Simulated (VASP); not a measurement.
Write the native input for VASP 6.6.1 that does the following.

| Item | Value |
| --- | --- |
| Task | single point |
| Functional | PBEsol |
| Potentials or basis | VASP PAW PBE potentials, release 64 (In_d, Ga_d, N) |
| Cutoff | 520 eV |
| k mesh | 6 × 6 × 6 |
| Occupations | gaussian, width 0.02 eV |
| Spin | no spin polarisation |
| Dipole correction | no |
| Further INCAR settings | ALGO = Normal; EDIFF = 1e-06; NBANDS = 66 |

The structure of InGa2N3 lies in POSCAR:

```
InGa2N3
1.0
    4.8537293564     -2.7990964029      0.0000000000
    4.8537293564      2.7990964029      0.0000000000
    0.0000000000      0.0000000000      5.2236842000
In Ga N
2 4 6
Direct
    0.3246065264      0.6753934736      0.9892878463
    0.6753934736      0.3246065264      0.4892878463
    0.0068194310      0.3342408511      0.9927056787
    0.6657591489      0.9931805690      0.9927056787
    0.9931805690      0.6657591489      0.4927056787
    0.3342408511      0.0068194310      0.4927056787
    0.0272715017      0.3333420261      0.3587442466
    0.6666579739      0.9727284983      0.3587442466
    0.9727284983      0.6666579739      0.8587442466
    0.3333420261      0.0272715017      0.8587442466
    0.3079827284      0.6920172716      0.3958133029
    0.6920172716      0.3079827284      0.8958133029
```

One way to write it, as run:

INCAR

```
PREC     = Accurate       # precision mode
ENCUT    = 520            # plane-wave cutoff, eV
EDIFF    = 1E-6           # SCF threshold, eV
ISMEAR   = 0              # smearing method
SIGMA    = 0.02           # smearing width, eV
LREAL    = F              # projectors in reciprocal space
LASPH    = T              # aspherical terms in the spheres
NELM     = 60             # most SCF steps
ALGO     = Normal         # electronic algorithm
ISIF     = 2              # what is computed and relaxed
LWAVE    = F              # write WAVECAR
LCHARG   = F              # write CHGCAR
GGA      = PS             # functional
NBANDS   = 66             # bands
```

KPOINTS

```
Automatic mesh
0
Gamma
  6 6 6
```

Potentials or basis: VASP PAW PBE potentials, release 64 (In_d, Ga_d, N).

Command:

```bash
$ cat potpaw_PBE.64/In_d/POTCAR potpaw_PBE.64/Ga_d/POTCAR potpaw_PBE.64/N/POTCAR > POTCAR
$ mpirun -np 1 vasp_std > vasp.out
```

Results of the run:

```yaml
Pressure: 11.9 GPa
Largest_force: 0.037 eV/Å
Band_gap_on_the_k_mesh: 1.31 eV
```

Caveat: the cell stands under pressure; the PAW data sets were made with another functional, which shifts forces and pressure a little; spin-orbit coupling is left out, which moves the levels of the heavy elements.

Run time: 9.6 min on 1 thread of Intel(R) Xeon(R) Platinum 8488C (Sapphire Rapids) (shared host), peak memory 0.5 GiB.
